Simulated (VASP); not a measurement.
# InGaP2 (R3m) in VASP: single point with PBEsol

Aim: the single point of InGaP2 with PBEsol.

Program: VASP 6.6.1. These are calculated values, not measurements. Logs are shortened: lines on timing, memory, paths and dates and some standing lists are left out, and cuts for length are marked.

## Step 1: The cell of the first run

It takes space group R3m (No. 160, trigonal). The conventional cell has a = 4.055 Å, b = 4.055 Å, c = 19.903 Å, α = 90.00°, β = 90.00°, γ = 120.00°. In (site symmetry 3m) has 4 P at 2.52 to 2.58 Å within 3.3 Å. Ga (site symmetry 3m) has 4 P at 2.38 to 2.45 Å within 3.1 Å. Within 3.1 Å of P (site symmetry 3m) lie 1 Ga at 2.38 Å and 3 In at 2.52 Å. Within 3.2 Å of P (site symmetry 3m) lie 3 Ga at 2.45 Å and 1 In at 2.58 Å.

## Step 2: Single point, PBEsol

Contents of INCAR:

```
SYSTEM = InGaP2
  PREC = Accurate
  ENCUT = 500
  EDIFF = 1E-6
  ISMEAR = 0
  SIGMA = 0.01
  LREAL = .False.
  LASPH = .True.
  NELM = 120
  ALGO = Normal
  ISIF = 2
  LWAVE = .False.
  LCHARG = .True.
  GGA = PS
  LELF = .True.
  LVHAR = .True.
  NBANDS = 26
  GGA_COMPAT = .False.
```

Contents of KPOINTS:

```
regular mesh
0
Gamma
  6 6 6
  0 0 0
```

Contents of POSCAR:

```
InGaP2
1.0
    2.0273720000      1.1705040000      6.6343430000
   -2.0273720000      1.1705040000      6.6343430000
    0.0000000000     -2.3410070000      6.6343430000
In Ga P
1 1 2
Direct
    0.5002470000      0.5002470000      0.5002470000
    0.0002190000      0.0002190000      0.0002190000
    0.1195750000      0.1195750000      0.1195750000
    0.6299580000      0.6299580000      0.6299580000
```

Potentials or basis: VASP PAW PBE potentials, release 64 (In_d, Ga_d, P).

Run with:

```
> cat potpaw_PBE.64/In_d/POTCAR potpaw_PBE.64/Ga_d/POTCAR potpaw_PBE.64/P/POTCAR > POTCAR
> mpirun -np 1 vasp_std > vasp.out
```

OUTCAR:

```text
SYSTEM = InGaP2
   PREC = Accurate
   ENCUT = 500
   EDIFF = 1E-6
   ISMEAR = 0
   LREAL = .False.
   LASPH = .True.
   NELM = 120
   ISIF = 2
   GGA = PS

 ion  position               nearest neighbor table
   1  0.500  0.500  0.500-   3 2.52   3 2.52   3 2.52   4 2.58
   2  0.000  0.000  0.000-   3 2.38   4 2.45   4 2.45   4 2.45
   3  0.120  0.120  0.120-   2 2.38   1 2.52   1 2.52   1 2.52
   4  0.630  0.630  0.630-   2 2.45   2 2.45   2 2.45   1 2.58

  LATTYP: Found a trigonal (rhomboedric) cell.
 ALAT       =     7.0352557794
 COS(alpha) =     0.8339124416

  Lattice vectors:

 A1 = (   2.0273720000,   1.1705040000,   6.6343430000)
 A2 = (  -2.0273720000,   1.1705040000,   6.6343430000)
 A3 = (   0.0000000000,  -2.3410070000,   6.6343430000)

Analysis of symmetry for initial positions (statically):
=====================================================================
 Subroutine PRICEL returns:
 Original cell was already a primitive cell.

 Routine SETGRP: Setting up the symmetry group for a
 trigonal (rhombohedral) supercell.

 Subroutine GETGRP returns: Found  6 space group operations
 (whereof  6 operations were pure point group operations)
 out of a pool of 12 trial point group operations.

The static configuration has the point symmetry C_3v.

Analysis of symmetry for dynamics (positions and initial velocities):
=====================================================================
 Subroutine PRICEL returns:
 Original cell was already a primitive cell.

 Routine SETGRP: Setting up the symmetry group for a
 trigonal (rhombohedral) supercell.

 Subroutine GETGRP returns: Found  6 space group operations
 (whereof  6 operations were pure point group operations)
 out of a pool of 12 trial point group operations.

The dynamic configuration has the point symmetry C_3v.

 Subroutine INISYM returns: Found  6 space group operations
 (whereof  6 operations are pure point group operations),
 and found     1 'primitive' translations

----------------------------------------------------------------------------------------

                                     Primitive cell

  volume of cell :      94.4616

  direct lattice vectors                    reciprocal lattice vectors
     2.027372000  1.170504000  6.634343000     0.246624694  0.142388846  0.050243601
    -2.027372000  1.170504000  6.634343000    -0.246624694  0.142388846  0.050243601
     0.000000000 -2.341007000  6.634343000     0.000000000 -0.284777693  0.050243623

  length of vectors
     7.035255779  7.035255779  7.035255562     0.289175972  0.289175972  0.289175995

  position of ions in fractional coordinates (direct lattice)
     0.500247000  0.500247000  0.500247000
     0.000219000  0.000219000  0.000219000
     0.119575000  0.119575000  0.119575000
     0.629958000  0.629958000  0.629958000

  ion indices of the primitive-cell ions
   primitive index   ion index
                 1           1
                 2           2
                 3           3
                 4           4

----------------------------------------------------------------------------------------

 KPOINTS: regular mesh

Automatic generation of k-mesh.
 Grid dimensions read from file:
 generate k-points for:    6    6    6

 Generating k-lattice:

  Cartesian coordinates                     Fractional coordinates (reciprocal lattice)
     0.041104116  0.023731474  0.008373934     0.166666667  0.000000000  0.000000000
    -0.041104116  0.023731474  0.008373934     0.000000000  0.166666667  0.000000000
     0.000000000 -0.047462949  0.008373937     0.000000000  0.000000000  0.166666667

  Length of vectors
     0.048195995  0.048195995  0.048195999

  Shift w.r.t. Gamma in fractional coordinates (k-lattice)
     0.000000000  0.000000000  0.000000000

 Subroutine IBZKPT returns following result:
 ===========================================

 Found     32 irreducible k-points:

 Following reciprocal coordinates:
            Coordinates               Weight
  0.000000  0.000000  0.000000      1.000000
  0.166667  0.000000  0.000000      6.000000
  0.333333 -0.000000  0.000000      6.000000
  0.500000 -0.000000  0.000000      3.000000
  0.166667  0.166667  0.000000      6.000000
  0.333333  0.166667  0.000000     12.000000
[... 16 lines left out ...]
  0.500000  0.500000  0.166667      6.000000
 -0.333333  0.500000  0.166667     12.000000
 [... further k-points ...]
   k-points           NKPTS =     32   k-points in BZ     NKDIM =     32   number of bands    NBANDS=     26
   number of dos      NEDOS =    301   number of ions     NIONS =      4
   total plane-waves  NPLWV = 157464
   dimension x,y,z NGX =    54 NGY =   54 NGZ =   54
   dimension x,y,z NGXF=   108 NGYF=  108 NGZF=  108
   ions per type =               1   1   2
   NGX,Y,Z   is equivalent  to a cutoff of  12.76, 12.76, 12.76 a.u.
   NGXF,Y,Z  is equivalent  to a cutoff of  25.52, 25.52, 25.52 a.u.
 SYSTEM =  InGaP2
   PREC   = accura    normal or accurate (medium, high low for compatibility)
   ISTART =      0    job   : 0-new  1-cont  2-samecut
   ICHARG =      2    charge: 1-file 2-atom 10-const
   ISPIN  =      1    spin polarized calculation?
   LNONCOLLINEAR =      F non collinear calculations
   LSORBIT =      F    spin-orbit coupling
   LASPH  =      T    aspherical Exc in radial PAW
   ENCUT  =  500.0 eV  36.75 Ry    6.06 a.u.  12.83 12.83 12.83*2*pi/ulx,y,z
   NELM   =    120;   NELMIN=  2; NELMDL= -5     # of ELM steps
   EDIFF  = 0.1E-05   stopping-criterion for ELM
   LREAL  =      F    real-space projection
   EDIFFG = 0.1E-04   stopping-criterion for IOM
   NSW    =      0    number of steps for IOM
   IBRION =     -1    ionic relax: 0-MD 1-quasi-New 2-CG
   NFREE  =      0    steps in history (QN), initial steepest desc. (CG)
   ISIF   =      2    stress and relaxation
   ISYM   =      2    0-nonsym 1-usesym 2-fastsym
   POTIM  = 0.5000    time-step for ionic-motion
   TEBEG  =    0.0;   TEEND  =   0.0 temperature during run
   PSTRESS=    0.0 pullay stress
   NELECT =      36.0000    total number of electrons
   NUPDOWN=      -1.0000    fix difference up-down
   EMIN   =  10.00;   EMAX   =-10.00  energy-range for DOS
   EFERMI =   0.00;   METHOD = LEGACY
   ISMEAR =     0;   SIGMA  =   0.01  broadening in eV -4-tet -1-fermi 0-gaus
   EFERMI_NEDOS =   21; number of points for ismear=-14 and -15
   IALGO  =     38    algorithm
   IMIX   =      4    mixing-type and parameters
     AMIX     =   0.40;   BMIX     =  1.00
     AMIX_MAG =   1.60;   BMIX_MAG =  1.00
  volume/ion in A,a.u.               =      23.62       159.36
  Fermi-wavevector in a.u.,A,eV,Ry     =   1.186927  2.242966 19.167817  1.408795
  Thomas-Fermi vector in A             =   2.323089
   LORBIT       =      0    0 simple, 1 ext, 2 COOP (PROOUT), +10 PAW based schemes
   GGA     = PS    functional components
   LHFCALC =     F    Hartree Fock is set to
   AEXX    =    0.0000 exact exchange contribution
   IVDW    =     0    specifies the selected vdW correction
   LEPSILON=     F    determine dielectric tensor
   LRPA    =     F    only Hartree local field effects (RPA)
 non-spin polarized calculation
 Gauss-broadening in eV      SIGMA  =   0.01
  energy-cutoff  :      500.00
  volume of cell :       94.46
 maximum number of plane-waves:      2437
 NGX is ok and might be reduce to    54
   NGX = 25   NGY = 25   NGZ = 25

 number of electron      35.9999996 magnetization

 Free energy of the ion-electron system (eV)
  ---------------------------------------------------
  ext. energy  EPLUGINS =         0.00000000
  ---------------------------------------------------
  free energy    TOTEN  =       -18.88847259 eV

  energy without entropy =      -18.88847259  energy(sigma->0) =      -18.88847259

 E-fermi :   4.6464     XC(G=0):  -9.5552

 val. band max:        4.5469255120   @ k =   0.0000   0.0000   0.0000
 cond. band min:       5.0236469382   @ k =   0.0000   0.0000   0.0000
 fundamental gap:      0.4767214262
 Fermi energy:         4.6464095881

 k-point     1 :       0.0000    0.0000    0.0000
  band No.  band energies     occupation
      1     -10.1407      2.00000
      2     -10.0817      2.00000
      3     -10.0817      2.00000
      4     -10.0230      2.00000
      5     -10.0229      2.00000
      6      -9.6243      2.00000
[... 18 lines left out ...]
     25       9.2776      0.00000
     26      11.8929      0.00000

 k-point     2 :       0.1667    0.0000    0.0000
  band No.  band energies     occupation
      1     -10.1383      2.00000
      2     -10.0895      2.00000
      3     -10.0754      2.00000
      4     -10.0258      2.00000
      5     -10.0220      2.00000
      6      -9.6390      2.00000
[... 18 lines left out ...]
     25      10.0516      0.00000
     26      11.8302      0.00000

 k-point     3 :       0.3333   -0.0000    0.0000
  band No.  band energies     occupation
      1     -10.1384      2.00000
      2     -10.1007      2.00000
      3     -10.0642      2.00000
      4     -10.0310      2.00000
      5     -10.0186      2.00000
      6      -9.6878      2.00000
[... 18 lines left out ...]
     25      11.3884      0.00000
     26      11.6477      0.00000

 k-point     4 :       0.5000   -0.0000    0.0000
  band No.  band energies     occupation
      1     -10.1417      2.00000
      2     -10.1033      2.00000
      3     -10.0595      2.00000
      4     -10.0334      2.00000
      5     -10.0159      2.00000
      6      -9.7127      2.00000
[... 18 lines left out ...]
     25      10.9955      0.00000
     26      11.3315      0.00000

 k-point     5 :       0.1667    0.1667    0.0000
  band No.  band energies     occupation
      1     -10.1384      2.00000
      2     -10.0894      2.00000
      3     -10.0755      2.00000
      4     -10.0257      2.00000
      5     -10.0221      2.00000
      6      -9.6390      2.00000
[... 18 lines left out ...]
     25      10.1929      0.00000
     26      11.2743      0.00000

 k-point     6 :       0.3333    0.1667    0.0000
  band No.  band energies     occupation
      1     -10.1366      2.00000
      2     -10.0995      2.00000
      3     -10.0678      2.00000
      4     -10.0289      2.00000
      5     -10.0209      2.00000
      6      -9.6687      2.00000
[... 427 lines left out ...]
 k-point    21 :      -0.3333    0.3333    0.1667
  band No.  band energies     occupation
      1     -10.1376      2.00000
      2     -10.1075      2.00000
      3     -10.0621      2.00000
      4     -10.0313      2.00000
      5     -10.0195      2.00000
      6      -9.6972      2.00000
[... 18 lines left out ...]
     25      11.4557      0.00000
     26      12.3526      0.00000

 k-point    22 :      -0.1667    0.3333    0.1667
  band No.  band energies     occupation
      1     -10.1375      2.00000
      2     -10.1070      2.00000
      3     -10.0626      2.00000
      4     -10.0312      2.00000
      5     -10.0194      2.00000
      6      -9.6966      2.00000
[... 18 lines left out ...]
     25      11.3920      0.00000
     26      11.6897      0.00000

 k-point    23 :       0.5000    0.5000    0.1667
  band No.  band energies     occupation
      1     -10.1407      2.00000
      2     -10.1019      2.00000
      3     -10.0646      2.00000
      4     -10.0317      2.00000
      5     -10.0189      2.00000
      6      -9.6867      2.00000
[... 18 lines left out ...]
     25      12.0254      0.00000
     26      12.3717      0.00000

 k-point    24 :      -0.3333    0.5000    0.1667
  band No.  band energies     occupation
      1     -10.1385      2.00000
      2     -10.1081      2.00000
      3     -10.0623      2.00000
      4     -10.0316      2.00000
      5     -10.0196      2.00000
      6      -9.6961      2.00000
[... 18 lines left out ...]
     25      11.9057      0.00000
     26      12.3454      0.00000

 [... further k-points ...]

------------------------ aborting loop because EDIFF is reached ----------------------------------------

  FORCE on cell =-STRESS in cart. coord.  units (eV):
  Direction    XX          YY          ZZ          XY          YZ          ZX
  --------------------------------------------------------------------------------------
  -------------------------------------------------------------------------------------
  Total       -1.5370379     -1.5370376     -1.6004775      0.0000000     -0.0000001      0.0000000
  in kB      -26.0699237    -26.0699191    -27.1459326      0.0000000     -0.0000014      0.0000000
  external PRESSURE =     -26.4285918 kB  Pullay stress =       0.0000000 kB

 VOLUME and BASIS-vectors are now :
 -----------------------------------------------------------------------------
  energy-cutoff  :      500.00
  volume of cell :       94.46
      direct lattice vectors                 reciprocal lattice vectors
     2.027372000  1.170504000  6.634343000     0.246624694  0.142388846  0.050243601
    -2.027372000  1.170504000  6.634343000    -0.246624694  0.142388846  0.050243601
     0.000000000 -2.341007000  6.634343000     0.000000000 -0.284777693  0.050243623

 POSITION                                       TOTAL-FORCE (eV/Angst)
 -----------------------------------------------------------------------------------
      0.00000      0.00000      9.95643         0.000000      0.000000      0.034136
      0.00000      0.00000      0.00436         0.000000      0.000000      0.015559
      0.00000      0.00000      2.37990         0.000000      0.000000      0.002536
      0.00000      0.00000     12.53807         0.000000     -0.000000     -0.052231
 -----------------------------------------------------------------------------------
    total drift:                               -0.000000      0.000004      0.000227

  FREE ENERGIE OF THE ION-ELECTRON SYSTEM (eV)
  ---------------------------------------------------
  free  energy   TOTEN  =       -18.8884725901 eV

  energy  without entropy=      -18.8884725901  energy(sigma->0) =      -18.88847259
```

Wall time 4.2 min (1 thread of Intel Xeon (Emerald Rapids), shared host); peak memory 0.43 GiB.

Results:

```
Free energy            : -18.8885 eV
Pressure               : -2.6 GPa
Largest force          : 0.052 eV/Å
Band gap on the k mesh : 0.48 eV
```

Forces in eV/Å, atoms in the order of the input:
```
In   0.000  0.000  0.034
Ga   0.000  0.000  0.016
P    0.000  0.000  0.003
P    0.000  0.000 -0.052
```

Stress tensor (GPa, compression positive):
```
-2.61  0.00  0.00
 0.00 -2.61  0.00
 0.00  0.00 -2.71
```

Levels at points of the mesh, in eV from the valence-band top:
| k point | band 15 | band 16 | band 17 | band 18 | band 19 | band 20 | band 21 | band 22 |
| --- | --- | --- | --- | --- | --- | --- | --- | --- |
| (0.00, 0.00, 0.00) | -1.17 | -0.18 | 0.00 | 0.00 | 0.48 | 1.51 | 3.75 | 3.75 |
| (0.50, 0.00, 0.00) | -3.03 | -2.90 | -2.13 | -1.61 | 1.90 | 2.75 | 4.26 | 4.48 |
| (0.50, 0.50, 0.00) | -2.52 | -2.49 | -1.10 | -1.01 | 1.15 | 1.60 | 1.91 | 4.58 |
| (0.50, 0.50, 0.50) | -0.96 | -0.96 | -0.38 | -0.38 | 1.06 | 2.23 | 4.23 | 4.23 |

Caveat: semilocal functionals underestimate gaps, and a narrow one can read as zero; the PAW data sets were made with another functional, which shifts forces and pressure a little; spin-orbit coupling is left out, which moves the levels of the heavy elements.
